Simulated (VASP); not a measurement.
# CaB6 (Pm-3m) in VASP: single point with LDA

Aim: the single point of CaB6 with LDA.

Program: VASP 6.6.1. These are calculated values, not measurements. Logs are shortened: lines on timing, memory, paths and dates and some standing lists are left out, and cuts for length are marked.

**What was measured.**

“Bulk Band Gaps in Divalent Hexaborides”, 2001, arxiv:cond-mat/0107429 reports, for a bulk crystal of CaB6: band gap 1.15 eV.

The results are compared with them further down.

## 1. The cell of the first run

The structure is cubic, space group Pm-3m (No. 221). Conventional cell: a = 4.089 Å, b = 4.089 Å, c = 4.089 Å, α = 90.00°, β = 90.00°, γ = 90.00°. Ca (site symmetry m-3m) has 24 B at 3.01 Å and 6 Ca at 4.09 Å within 4.1 Å. B (site symmetry 4mm) has 5 B at 1.65 to 1.73 Å within 2.2 Å.

## 2. Single point, LDA

INCAR

```
SYSTEM = CaB6
  PREC = Accurate
  ENCUT = 500
  EDIFF = 1E-6
  ISMEAR = 0
  SIGMA = 0.01
  LREAL = .False.
  LASPH = .True.
  NELM = 120
  ALGO = Normal
  ISIF = 2
  LWAVE = .False.
  LCHARG = .True.
  LELF = .True.
  LVHAR = .True.
  NBANDS = 23
  GGA_COMPAT = .False.
```

KPOINTS

```
Automatic mesh
0
Gamma
  10 10 10
  0 0 0
```

POSCAR

```
CaB6
1.0
    4.0885278280      0.0000000000      0.0000000000
    0.0000000000      4.0885278280      0.0000000000
    0.0000000000      0.0000000000      4.0885278280
Ca B
1 6
Direct
    0.5000000000      0.5000000000      0.5000000000
    0.0000000000      0.0000000000      0.2983406782
    0.0000000000      0.0000000000      0.7016593218
    0.2983406782      0.0000000000      0.0000000000
    0.7016593218      0.0000000000      0.0000000000
    0.0000000000      0.2983406782      0.0000000000
    0.0000000000      0.7016593218      0.0000000000
```

Potentials or basis: VASP PAW LDA potentials, release 64 (Ca_sv, B).

Run with:

```sh
cat potpaw_LDA.64/Ca_sv/POTCAR potpaw_LDA.64/B/POTCAR > POTCAR
mpirun -np 1 vasp_std > vasp.out
```

OUTCAR:

```text
SYSTEM = CaB6
   PREC = Accurate
   ENCUT = 500
   EDIFF = 1E-6
   ISMEAR = 0
   LREAL = .False.
   LASPH = .True.
   NELM = 120
   ISIF = 2

 ion  position               nearest neighbor table
   1  0.500  0.500  0.500-
   2  0.000  0.000  0.298-   3 1.65   4 1.73   5 1.73   6 1.73   7 1.73
   3  0.000  0.000  0.702-   2 1.65   4 1.73   5 1.73   6 1.73   7 1.73
   4  0.298  0.000  0.000-   5 1.65   3 1.73   2 1.73   6 1.73   7 1.73
   5  0.702  0.000  0.000-   4 1.65   3 1.73   2 1.73   6 1.73   7 1.73
   6  0.000  0.298  0.000-   7 1.65   3 1.73   4 1.73   5 1.73   2 1.73
   7  0.000  0.702  0.000-   6 1.65   3 1.73   4 1.73   5 1.73   2 1.73

  LATTYP: Found a simple cubic cell.
 ALAT       =     4.0885278280

  Lattice vectors:

 A1 = (   4.0885278280,   0.0000000000,   0.0000000000)
 A2 = (   0.0000000000,   4.0885278280,   0.0000000000)
 A3 = (   0.0000000000,   0.0000000000,   4.0885278280)

Analysis of symmetry for initial positions (statically):
=====================================================================
 Subroutine PRICEL returns:
 Original cell was already a primitive cell.

 Routine SETGRP: Setting up the symmetry group for a
 simple cubic supercell.

 Subroutine GETGRP returns: Found 48 space group operations
 (whereof 48 operations were pure point group operations)
 out of a pool of 48 trial point group operations.

The static configuration has the point symmetry O_h .

Analysis of symmetry for dynamics (positions and initial velocities):
=====================================================================
 Subroutine PRICEL returns:
 Original cell was already a primitive cell.

 Routine SETGRP: Setting up the symmetry group for a
 simple cubic supercell.

 Subroutine GETGRP returns: Found 48 space group operations
 (whereof 48 operations were pure point group operations)
 out of a pool of 48 trial point group operations.

The dynamic configuration has the point symmetry O_h .

 Subroutine INISYM returns: Found 48 space group operations
 (whereof 48 operations are pure point group operations),
 and found     1 'primitive' translations

----------------------------------------------------------------------------------------

                                     Primitive cell

  volume of cell :      68.3441

[... 95 lines left out ...]
   LASPH  =      T    aspherical Exc in radial PAW
   ENCUT  =  500.0 eV  36.75 Ry    6.06 a.u.   7.45  7.45  7.45*2*pi/ulx,y,z
   NELM   =    120;   NELMIN=  2; NELMDL= -5     # of ELM steps
   EDIFF  = 0.1E-05   stopping-criterion for ELM
   LREAL  =      F    real-space projection
   EDIFFG = 0.1E-04   stopping-criterion for IOM
   NSW    =      0    number of steps for IOM
   IBRION =     -1    ionic relax: 0-MD 1-quasi-New 2-CG
   NFREE  =      0    steps in history (QN), initial steepest desc. (CG)
   ISIF   =      2    stress and relaxation
   ISYM   =      2    0-nonsym 1-usesym 2-fastsym
   POTIM  = 0.5000    time-step for ionic-motion
   TEBEG  =    0.0;   TEEND  =   0.0 temperature during run
   PSTRESS=    0.0 pullay stress
   NELECT =      28.0000    total number of electrons
   NUPDOWN=      -1.0000    fix difference up-down
   EMIN   =  10.00;   EMAX   =-10.00  energy-range for DOS
   EFERMI =   0.00;   METHOD = LEGACY
   ISMEAR =     0;   SIGMA  =   0.01  broadening in eV -4-tet -1-fermi 0-gaus
   EFERMI_NEDOS =   21; number of points for ismear=-14 and -15
   IALGO  =     38    algorithm
   IMIX   =      4    mixing-type and parameters
     AMIX     =   0.40;   BMIX     =  1.00
     AMIX_MAG =   1.60;   BMIX_MAG =  1.00
  volume/ion in A,a.u.               =       9.76        65.89
  Fermi-wavevector in a.u.,A,eV,Ry     =   1.215889  2.297697 20.114659  1.478386
  Thomas-Fermi vector in A             =   2.351261
   LORBIT       =      0    0 simple, 1 ext, 2 COOP (PROOUT), +10 PAW based schemes
   GGA     = CA    functional components
   LHFCALC =     F    Hartree Fock is set to
   AEXX    =    0.0000 exact exchange contribution
   IVDW    =     0    specifies the selected vdW correction
   LEPSILON=     F    determine dielectric tensor
   LRPA    =     F    only Hartree local field effects (RPA)
 non-spin polarized calculation
 Gauss-broadening in eV      SIGMA  =   0.01
  energy-cutoff  :      500.00
  volume of cell :       68.34
 maximum number of plane-waves:      1763
 NGX is ok and might be reduce to    30

 number of electron      28.0000006 magnetization

 Free energy of the ion-electron system (eV)
  ---------------------------------------------------
  ext. energy  EPLUGINS =         0.00000000
  ---------------------------------------------------
  free energy    TOTEN  =       -49.84131815 eV

  energy without entropy =      -49.84131815  energy(sigma->0) =      -49.84131815

 E-fermi :   4.8613     XC(G=0): -10.9904

 val. band max:        4.8202086138   @ k =   0.4000   0.0000   0.0000
 cond. band min:       4.9126181397   @ k =   0.4000   0.0000   0.0000
 fundamental gap:      0.0924095259
 Fermi energy:         4.8613235001

 k-point     1 :       0.0000    0.0000    0.0000
  band No.  band energies     occupation
      1     -35.5957      2.00000
      2     -16.8903      2.00000
      3     -16.8903      2.00000
      4     -16.8903      2.00000
      5      -9.6749      2.00000
      6      -2.1805      2.00000
[... 613 lines left out ...]
     22      10.8143      0.00000
     23      11.2612      0.00000

 [... further k-points ...]
[... 5 lines left out ...]
  --------------------------------------------------------------------------------------
  -------------------------------------------------------------------------------------
  Total        0.1299634      0.1299634      0.1299634     -0.0000000     -0.0000000     -0.0000000
  in kB        3.0467069      3.0467069      3.0467069     -0.0000000     -0.0000000     -0.0000000
  external PRESSURE =       3.0467069 kB  Pullay stress =       0.0000000 kB

 VOLUME and BASIS-vectors are now :
 -----------------------------------------------------------------------------
  energy-cutoff  :      500.00
  volume of cell :       68.34
      direct lattice vectors                 reciprocal lattice vectors
     4.088527828  0.000000000  0.000000000     0.244586815  0.000000000  0.000000000
     0.000000000  4.088527828  0.000000000     0.000000000  0.244586815  0.000000000
     0.000000000  0.000000000  4.088527828     0.000000000  0.000000000  0.244586815

 POSITION                                       TOTAL-FORCE (eV/Angst)
 -----------------------------------------------------------------------------------
      2.04426      2.04426      2.04426         0.000000      0.000000     -0.000000
      0.00000      0.00000      1.21977        -0.000000      0.000000      0.021564
      0.00000      0.00000      2.86875         0.000000      0.000000     -0.021564
      1.21977      0.00000      0.00000         0.021564      0.000000      0.000000
      2.86875      0.00000      0.00000        -0.021564      0.000000     -0.000000
      0.00000      1.21977      0.00000         0.000000      0.021564      0.000000
      0.00000      2.86875      0.00000        -0.000000     -0.021564      0.000000
 -----------------------------------------------------------------------------------
    total drift:                                0.000000      0.000000      0.000000

  FREE ENERGIE OF THE ION-ELECTRON SYSTEM (eV)
  ---------------------------------------------------
  free  energy   TOTEN  =       -49.8413181512 eV

  energy  without entropy=      -49.8413181512  energy(sigma->0) =      -49.84131815
```

Wall time 52 s (1 thread of Intel Xeon (Emerald Rapids), shared host); peak memory 0.2 GiB.

What came out:

```yaml
Free_energy: -49.8413 eV
Pressure: 0.3 GPa
Largest_force: 0.022 eV/Å
Band_gap_on_the_k_mesh: 0.09 eV
```

Forces on the atoms (eV/Å):
```
Ca   0.000  0.000  0.000
B    0.000  0.000  0.022
B    0.000  0.000 -0.022
B    0.022  0.000  0.000
B   -0.022  0.000  0.000
B    0.000  0.022  0.000
B    0.000 -0.022  0.000
```

## 3. Against experiment

Step 2. A measured gap of CaB6 is 1.15 eV (“Bulk Band Gaps in Divalent Hexaborides”, 2001, arxiv:cond-mat/0107429); the calculated 0.09 eV misses it by -1.06 eV. So large a miss can be the level of theory's own, or it may mean another phase, state or a wrong row. The value is that of LDA on a finite k mesh, which can miss the band edges, without temperature or zero-point motion. Semilocal functionals fall short of measured gaps as a rule.
